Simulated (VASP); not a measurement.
# CuSn3 (I4/mmm) in VASP: notebook

Runs on CuSn3. Level: LDA. Tasks: single point.

Everything below comes from runs of VASP 6.6.1. Logs are shortened: lines on timing, memory, paths and dates and some standing lists are left out, and cuts for length are marked.

## (1) The cell of the first run

Symmetry: I4/mmm, No. 139, tetragonal system. The conventional cell has a = 4.419 Å, b = 4.419 Å, c = 9.610 Å, α = 90.00°, β = 90.00°, γ = 90.00°. Sn (site symmetry 4/mmm) has 4 Cu at 3.12 Å and 8 Sn at 3.26 Å within 4.1 Å. Within 4.1 Å of Sn (site symmetry -4m2) lie 8 Sn at 3.12 to 3.26 Å and 4 Cu at 3.26 Å. Cu (site symmetry 4/mmm) has 12 Sn at 3.12 to 3.26 Å within 4.1 Å.

## (2) Single point, LDA (23.46 Å³/atom)

Input file INCAR:

```
ALGO = Fast
EDIFF = 1E-6
ENCUT = 520
GGA = CA
ISIF = 2
ISMEAR = -1
LASPH = True
LCHARG = False
LREAL = False
LWAVE = False
NBANDS = 34
NELM = 60
PREC = Accurate
SIGMA = 0.05
```

Input file KPOINTS:

```
k-points
0
Gamma
  8 8 8
```

Input file POSCAR:

```
CuSn3
1.0
   -2.2096303296      2.2096303296      4.8048756061
    2.2096303296     -2.2096303296      4.8048756061
    2.2096303296      2.2096303296     -4.8048756061
Sn Cu
3 1
Direct
    0.5000000000      0.5000000000      0.0000000000
    0.2500000000      0.7500000000      0.5000000000
    0.7500000000      0.2500000000      0.5000000000
    0.0000000000      0.0000000000      0.0000000000
```

Potentials or basis: VASP PAW LDA potentials, release 64 (Sn_d, Cu).

The run is started by

```sh
cat potpaw_LDA.64/Sn_d/POTCAR potpaw_LDA.64/Cu/POTCAR > POTCAR
mpirun -np 1 vasp_std > vasp.out
```

OUTCAR:

```text
EDIFF = 1E-6
   ENCUT = 520
   GGA = CA
   ISIF = 2
   ISMEAR = -1
   LASPH = True
   LREAL = False
   NELM = 60
   PREC = Accurate

 ion  position               nearest neighbor table
   1  0.500  0.500  0.000-   4 3.12   4 3.12   4 3.12   4 3.12   3 3.26   2 3.26   3 3.26   2 3.26
                             2 3.26   2 3.26   3 3.26   3 3.26
   2  0.250  0.750  0.500-   3 3.12   3 3.12   3 3.12   3 3.12   4 3.26   1 3.26   4 3.26   1 3.26
                             4 3.26   4 3.26   1 3.26   1 3.26
   3  0.750  0.250  0.500-   2 3.12   2 3.12   2 3.12   2 3.12   4 3.26   1 3.26   4 3.26   1 3.26
                             1 3.26   1 3.26   4 3.26   4 3.26
   4  0.000  0.000  0.000-   1 3.12   1 3.12   1 3.12   1 3.12   3 3.26   2 3.26   3 3.26   2 3.26
                             3 3.26   3 3.26   2 3.26   2 3.26

  LATTYP: Found a body centered tetragonal cell.
 ALAT       =     4.4192606592
 C/A-ratio  =     2.1745155928

  Lattice vectors:

 A1 = (  -2.2096303296,   2.2096303296,   4.8048756061)
 A2 = (   2.2096303296,  -2.2096303296,   4.8048756061)
 A3 = (   2.2096303296,   2.2096303296,  -4.8048756061)

Analysis of symmetry for initial positions (statically):
=====================================================================
 Subroutine PRICEL returns:
 Original cell was already a primitive cell.

 Routine SETGRP: Setting up the symmetry group for a
 body centered tetragonal supercell.

 Subroutine GETGRP returns: Found 16 space group operations
 (whereof 16 operations were pure point group operations)
 out of a pool of 16 trial point group operations.

The static configuration has the point symmetry D_4h.

Analysis of symmetry for dynamics (positions and initial velocities):
=====================================================================
 Subroutine PRICEL returns:
 Original cell was already a primitive cell.

 Routine SETGRP: Setting up the symmetry group for a
 body centered tetragonal supercell.

 Subroutine GETGRP returns: Found 16 space group operations
 (whereof 16 operations were pure point group operations)
 out of a pool of 16 trial point group operations.

The dynamic configuration has the point symmetry D_4h.

 Subroutine INISYM returns: Found 16 space group operations
 (whereof 16 operations are pure point group operations),
 and found     1 'primitive' translations

----------------------------------------------------------------------------------------

                                     Primitive cell

  volume of cell :      93.8386

[... 95 lines left out ...]
   NSW    =      0    number of steps for IOM
   IBRION =     -1    ionic relax: 0-MD 1-quasi-New 2-CG
   NFREE  =      0    steps in history (QN), initial steepest desc. (CG)
   ISIF   =      2    stress and relaxation
   ISYM   =      2    0-nonsym 1-usesym 2-fastsym
   POTIM  = 0.5000    time-step for ionic-motion
   TEBEG  =    0.0;   TEEND  =   0.0 temperature during run
   PSTRESS=    0.0 pullay stress
   NELECT =      53.0000    total number of electrons
   NUPDOWN=      -1.0000    fix difference up-down
   EMIN   =  10.00;   EMAX   =-10.00  energy-range for DOS
   EFERMI =   0.00;   METHOD = LEGACY
   ISMEAR =    -1;   SIGMA  =   0.05  broadening in eV -4-tet -1-fermi 0-gaus
   EFERMI_NEDOS =   21; number of points for ismear=-14 and -15
   IALGO  =     68    algorithm
   IMIX   =      4    mixing-type and parameters
     AMIX     =   0.40;   BMIX     =  1.00
     AMIX_MAG =   1.60;   BMIX_MAG =  1.00
  volume/ion in A,a.u.               =      23.46       158.31
  Fermi-wavevector in a.u.,A,eV,Ry     =   1.353234  2.557242 24.915574  1.831243
  Thomas-Fermi vector in A             =   2.480507
   LORBIT       =      0    0 simple, 1 ext, 2 COOP (PROOUT), +10 PAW based schemes
   GGA     = CA    functional components
   LHFCALC =     F    Hartree Fock is set to
   AEXX    =    0.0000 exact exchange contribution
   IVDW    =     0    specifies the selected vdW correction
   LEPSILON=     F    determine dielectric tensor
   LRPA    =     F    only Hartree local field effects (RPA)
 non-spin polarized calculation
 RMM-DIIS sequential band-by-band and
  energy-cutoff  :      520.00
  volume of cell :       93.84
 maximum number of plane-waves:      2573
 NGX is ok and might be reduce to    48

 number of electron      52.9999996 magnetization

 Free energy of the ion-electron system (eV)
  ---------------------------------------------------
  ext. energy  EPLUGINS =         0.00000000
  ---------------------------------------------------
  free energy    TOTEN  =       -17.08052511 eV

  energy without entropy =      -17.06321886  energy(sigma->0) =      -17.07187199

 E-fermi :   7.7251     XC(G=0): -10.9165

 val. band max:        7.7166272537   @ k =  -0.1250   0.2500   0.1250
 cond. band min:       7.7360076798   @ k =   0.3750   0.2500   0.0000
 fundamental gap:      0.0193804261
 Fermi energy:         7.7251037730

 k-point     1 :       0.0000    0.0000    0.0000
  band No.  band energies     occupation
      1     -13.8822      2.00000
      2     -13.7540      2.00000
      3     -13.7539      2.00000
      4     -13.6922      2.00000
      5     -13.6922      2.00000
      6     -13.6913      2.00000
[... 877 lines left out ...]
     33      13.7391      0.00000
     34      14.4672      0.00000

 [... further k-points ...]

------------------------ aborting loop because EDIFF is reached ----------------------------------------

  FORCE on cell =-STRESS in cart. coord.  units (eV):
  Direction    XX          YY          ZZ          XY          YZ          ZX
  --------------------------------------------------------------------------------------
  -------------------------------------------------------------------------------------
  Total       -2.2209056     -2.2209056     -2.3062021      0.0000000      0.0000000      0.0000000
  in kB      -37.9192108    -37.9192108    -39.3755430      0.0000000      0.0000000      0.0000000
  external PRESSURE =     -38.4046549 kB  Pullay stress =       0.0000000 kB

 VOLUME and BASIS-vectors are now :
 -----------------------------------------------------------------------------
  energy-cutoff  :      520.00
  volume of cell :       93.84
      direct lattice vectors                 reciprocal lattice vectors
    -2.209630330  2.209630330  4.804875606     0.000000000  0.226282194  0.104060967
     2.209630330 -2.209630330  4.804875606     0.226282194  0.000000000  0.104060967
     2.209630330  2.209630330 -4.804875606     0.226282194  0.226282194  0.000000000

 POSITION                                       TOTAL-FORCE (eV/Angst)
 -----------------------------------------------------------------------------------
      0.00000      0.00000      4.80488        -0.000000      0.000000     -0.000000
      2.20963     -0.00000      2.40244         0.000000      0.000000     -0.000000
     -0.00000      2.20963      2.40244        -0.000000     -0.000000      0.000000
      0.00000      0.00000      0.00000        -0.000000      0.000000     -0.000000
 -----------------------------------------------------------------------------------
    total drift:                                0.000000     -0.000000      0.000000

  FREE ENERGIE OF THE ION-ELECTRON SYSTEM (eV)
  ---------------------------------------------------
  free  energy   TOTEN  =       -17.0805251084 eV

  energy  without entropy=      -17.0632188636  energy(sigma->0) =      -17.07187199
```

OSZICAR:

```text
N       E                     dE             d eps       ncg     rms          rms(c)
DAV:   1     0.507446393747E+03    0.50745E+03   -0.25797E+04  4052   0.250E+03
DAV:   2     0.540271854964E+02   -0.45342E+03   -0.44481E+03  4012   0.574E+02
DAV:   3    -0.148570086841E+02   -0.68884E+02   -0.67686E+02  4560   0.206E+02
DAV:   4    -0.178640271847E+02   -0.30070E+01   -0.29853E+01  4758   0.479E+01
DAV:   5    -0.180044894061E+02   -0.14046E+00   -0.14042E+00  6038   0.110E+01    0.972E+00
RMM:   6    -0.196420823896E+02   -0.16376E+01   -0.24621E+01  4730   0.385E+01    0.952E+00
RMM:   7    -0.172260513466E+02    0.24160E+01   -0.77674E+00  4298   0.245E+01    0.249E+00
RMM:   8    -0.170804130038E+02    0.14564E+00   -0.80548E-01  4661   0.785E+00    0.805E-01
RMM:   9    -0.170805228431E+02   -0.10984E-03   -0.69747E-02  5643   0.140E+00    0.974E-02
RMM:  10    -0.170807228422E+02   -0.20000E-03   -0.69986E-03  5611   0.778E-01    0.154E-01
RMM:  11    -0.170804193103E+02    0.30353E-03   -0.42568E-03  6031   0.584E-01    0.526E-02
RMM:  12    -0.170805040741E+02   -0.84764E-04   -0.10543E-03  6663   0.207E-01    0.140E-02
RMM:  13    -0.170805184750E+02   -0.14401E-04   -0.26025E-04  7498   0.963E-02    0.133E-02
RMM:  14    -0.170805234017E+02   -0.49267E-05   -0.55985E-05  5958   0.450E-02    0.936E-03
RMM:  15    -0.170805258574E+02   -0.24557E-05   -0.18737E-05  5012   0.279E-02    0.565E-03
RMM:  16    -0.170805251084E+02    0.74902E-06   -0.95285E-06  4822   0.195E-02
   1 F= -.17080525E+02 E0= -.17071872E+02  d E =-.173062E-01
```

stdout:

```text
POSCAR found type information on POSCAR SnCu
 POSCAR found :  2 types and       4 ions
 scaLAPACK will be used
 LDA part: xc-table for (Slater(with rela. corr.)+CA(PZ))
 , standard interpolation
 POSCAR, INCAR and KPOINTS ok, starting setup
 FFT: planning ... GRIDC
 FFT: planning ... GRID_SOFT
 FFT: planning ... GRID
 WAVECAR not read
 entering main loop
```

Run time: 4.3 min. Hardware: 1 thread of Intel Xeon Platinum 8559C (Emerald Rapids), shared host; peak memory 0.35 GiB.

What came out:

| Item | Value |
| --- | --- |
| Free energy | -17.0805 eV |
| Pressure | -3.8 GPa |
| Band gap on the k mesh | zero (an odd number of electrons rules out a gap without spin polarisation) |

Stress tensor (GPa, compression positive):
```
-3.79  0.00  0.00
 0.00 -3.79  0.00
 0.00  0.00 -3.94
```

Levels at points of the mesh, in eV from the Fermi level:
```tsv
k point	band 23	band 24	band 25	band 26	band 27	band 28	band 29	band 30
(0.00, 0.00, 0.00)	-2.48	-2.10	-1.06	-1.06	-0.17	-0.17	0.47	1.47
(0.50, 0.00, 0.00)	-2.40	-2.08	-0.09	-0.03	0.09	0.23	2.21	2.69
(0.50, 0.50, 0.00)	-2.39	-2.33	-2.21	-2.12	0.28	0.87	0.88	1.28
(0.50, 0.50, 0.50)	-2.49	-2.48	-2.10	-0.83	2.81	2.81	2.85	2.89
```

Caveat: the cell stands under tension; spin-orbit coupling is left out, which moves the levels of the heavy elements.

## (3) Single point, LDA (23.95 Å³/atom)

This run uses another cell than the first one, of 23.95 Å³/atom.

Input file INCAR:

```
  ALGO = Fast
  EDIFF = 1E-6
  ENCUT = 520
  GGA = CA
  ISIF = 2
  ISMEAR = -1
  LASPH = True
  LCHARG = False
  LREAL = False
  LWAVE = False
  NBANDS = 34
  NELM = 100
  PREC = Accurate
  SIGMA = 0.05
```

KPOINTS is that of step 2.

Input file POSCAR:

```
CuSn3
1.0
   -2.2248696410      2.2248696410      4.8380137264
    2.2248696410     -2.2248696410      4.8380137264
    2.2248696410      2.2248696410     -4.8380137264
Sn Cu
3 1
Direct
    0.5000000000      0.5000000000      0.0000000000
    0.2500000000      0.7500000000      0.5000000000
    0.7500000000      0.2500000000      0.5000000000
    0.0000000000      0.0000000000      0.0000000000
```

Potentials or basis: VASP PAW LDA potentials, release 64 (Sn_d, Cu).

The run is started by

```sh
cat potpaw_LDA.64/Sn_d/POTCAR potpaw_LDA.64/Cu/POTCAR > POTCAR
mpirun -np 1 vasp_std > vasp.out
```

Run time: 4.3 min. Hardware: 1 thread of Intel Xeon Platinum 8559C (Emerald Rapids), shared host; peak memory 0.35 GiB.

The run converged. Its results:

| Quantity | Value |
| --- | --- |
| Free energy | -17.0287 eV |
| Pressure | -4.8 GPa |
| Band gap on the k mesh | zero (an odd number of electrons rules out a gap without spin polarisation) |

Stress tensor (GPa, compression positive):
```
-4.73  0.00  0.00
 0.00 -4.73  0.00
 0.00  0.00 -4.92
```

Levels at points of the mesh, in eV from the Fermi level:
| k point | band 22 | band 23 | band 24 | band 25 | band 26 | band 27 | band 28 | band 29 | band 30 | band 31 |
| --- | --- | --- | --- | --- | --- | --- | --- | --- | --- | --- |
| (0.00, 0.00, 0.00) | -2.71 | -2.42 | -2.07 | -1.03 | -1.03 | -0.14 | -0.14 | 0.45 | 1.47 | 1.52 |
| (0.50, 0.00, 0.00) | -2.48 | -2.34 | -2.04 | -0.08 | -0.03 | 0.06 | 0.25 | 2.17 | 2.67 | 3.26 |
| (0.50, 0.50, 0.00) | -2.69 | -2.33 | -2.28 | -2.17 | -2.09 | 0.27 | 0.87 | 0.88 | 1.30 | 6.48 |
| (0.50, 0.50, 0.50) | -2.43 | -2.43 | -2.42 | -2.09 | -0.84 | 2.78 | 2.78 | 2.82 | 2.84 | 4.09 |

Caveat: the cell stands under tension; spin-orbit coupling is left out, which moves the levels of the heavy elements.

## (4) Single point, LDA (24.44 Å³/atom)

This run uses another cell than the first one, of 24.44 Å³/atom.

Input file INCAR:

```
PREC = Accurate
ENCUT = 520
EDIFF = 1E-6
ISMEAR = -1
SIGMA = 0.05
LREAL = F
LASPH = T
NELM = 100
ALGO = Fast
ISIF = 2
LWAVE = F
LCHARG = F
GGA = CA
NBANDS = 34
```

Input file KPOINTS:

```
Automatic mesh
0
Gamma
  8 8 8
```

Input file POSCAR:

```
CuSn3
1.0
   -2.2399030000      2.2399030000      4.8707040000
    2.2399030000     -2.2399030000      4.8707040000
    2.2399030000      2.2399030000     -4.8707040000
Sn Cu
3 1
Direct
    0.5000000000      0.5000000000      0.0000000000
    0.2500000000      0.7500000000      0.5000000000
    0.7500000000      0.2500000000      0.5000000000
    0.0000000000      0.0000000000      0.0000000000
```

The run is started by

```sh
cat potpaw_LDA.64/Sn_d/POTCAR potpaw_LDA.64/Cu/POTCAR > POTCAR
mpirun -np 1 vasp_std > vasp.out
```

It took 4.1 min on 1 thread of Intel Xeon Platinum 8559C (Emerald Rapids), shared host; peak memory 0.36 GiB.

The run converged. Its results:

```yaml
Free_energy: -16.9658 eV
Pressure: -5.6 GPa
Band_gap_on_the_k_mesh: zero (an odd number of electrons rules out a gap without spin polarisation)
```

Stress tensor (GPa, compression positive):
```
-5.57  0.00  0.00
 0.00 -5.57  0.00
 0.00  0.00 -5.77
```

Levels at points of the mesh, in eV from the Fermi level:
| k point | band 23 | band 24 | band 25 | band 26 | band 27 | band 28 | band 29 | band 30 |
| --- | --- | --- | --- | --- | --- | --- | --- | --- |
| (0.00, 0.00, 0.00) | -2.37 | -2.04 | -1.00 | -1.00 | -0.10 | -0.10 | 0.43 | 1.46 |
| (0.50, 0.00, 0.00) | -2.29 | -2.00 | -0.06 | -0.03 | 0.03 | 0.27 | 2.14 | 2.65 |
| (0.50, 0.50, 0.00) | -2.28 | -2.23 | -2.12 | -2.05 | 0.27 | 0.85 | 0.88 | 1.31 |
| (0.50, 0.50, 0.50) | -2.37 | -2.36 | -2.07 | -0.86 | 2.75 | 2.75 | 2.79 | 2.79 |

Caveat: the cell stands under tension; spin-orbit coupling is left out, which moves the levels of the heavy elements.

## (5) Single point, LDA (24.93 Å³/atom)

This run uses another cell than the first one, of 24.93 Å³/atom.

Input file INCAR:

```
SYSTEM = CuSn3
PREC = Accurate
ENCUT = 520
EDIFF = 1E-6
ISMEAR = -1
SIGMA = 0.05
LREAL = .False.
LASPH = .True.
NELM = 60
ALGO = Fast
ISIF = 2
LWAVE = .False.
LCHARG = .False.
NBANDS = 34
```

Input file KPOINTS:

```
regular mesh
0
Gamma
  8 8 8
  0 0 0
```

Input file POSCAR:

```
CuSn3
1.0
   -2.2547372270      2.2547372270      4.9029612579
    2.2547372270     -2.2547372270      4.9029612579
    2.2547372270      2.2547372270     -4.9029612579
Sn Cu
3 1
Direct
    0.5000000000      0.5000000000      0.0000000000
    0.2500000000      0.7500000000      0.5000000000
    0.7500000000      0.2500000000      0.5000000000
    0.0000000000      0.0000000000      0.0000000000
```

The run is started by

```sh
cat potpaw_LDA.64/Sn_d/POTCAR potpaw_LDA.64/Cu/POTCAR > POTCAR
mpirun -np 1 vasp_std > vasp.out
```

It took 4.8 min on 1 thread of Intel Xeon Platinum 8559C (Emerald Rapids), shared host; peak memory 0.36 GiB.

Results (log left out):

```
Free energy            : -16.8929 eV
Pressure               : -6.4 GPa
Band gap on the k mesh : zero (an odd number of electrons rules out a gap without spin polarisation)
```

Stress tensor (GPa, compression positive):
```
-6.35  0.00  0.00
 0.00 -6.35  0.00
 0.00  0.00 -6.55
```

Levels at points of the mesh, in eV from the Fermi level:
```
           k point  band 22  band 23  band 24  band 25  band 26  band 27  band 28  band 29  band 30  band 31
(0.00, 0.00, 0.00)    -2.57    -2.31    -2.01    -0.97    -0.97    -0.07    -0.07     0.41     1.46     1.59
(0.50, 0.00, 0.00)    -2.36    -2.24    -1.96    -0.05    -0.03     0.00     0.30     2.10     2.62     3.17
(0.50, 0.50, 0.00)    -2.55    -2.22    -2.18    -2.08    -2.01     0.26     0.84     0.88     1.33     6.24
(0.50, 0.50, 0.50)    -2.31    -2.31    -2.31    -2.04    -0.87     2.72     2.72     2.74     2.76     3.93
```

Caveat: the cell stands under tension; spin-orbit coupling is left out, which moves the levels of the heavy elements.

(Continued in part 2 of 2.)

The gap in the log of VASP goes by the Fermi energy; the results here count the filled bands.